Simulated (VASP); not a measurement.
# MgO: single point with PBE

Crystal: MgO.

```
Mg O
1.0
     0.00000    2.11000    2.11000
     2.11000    0.00000    2.11000
     2.11000    2.11000    0.00000
Mg O
1 1
Cartesian
  0.0000 0.0000 0.0000
  2.1100 2.1100 2.1100
```

* Program: VASP 6.6.1
* Task: single point
* Functional: PBE
* Potentials or basis: VASP PAW PBE potentials, release 64 (Mg, O)
* Cutoff: 600 eV
* k mesh: 8 × 8 × 8
* Occupations: gaussian, width 0.1 eV
* Spin: no spin polarisation

* Pressure: 2.8 GPa
* Band gap on the k mesh: 4.67 eV

Levels at points of the mesh, in eV from the valence-band top:
```csv
k point,band 1,band 2,band 3,band 4,band 5,band 6,band 7,band 8
"(0.00, 0.00, 0.00)",-17.23,0.00,0.00,0.00,4.67,15.77,15.77,15.77
"(0.50, 0.00, 0.00)",-15.96,-4.59,-0.65,-0.65,7.86,12.54,16.25,16.25
"(0.50, 0.50, 0.00)",-15.71,-4.06,-1.34,-1.34,9.12,9.91,13.04,18.89
```

Wall time 4.6 s on 1 thread of Intel Xeon 8481C (shared host), peak memory 0.14 GiB.
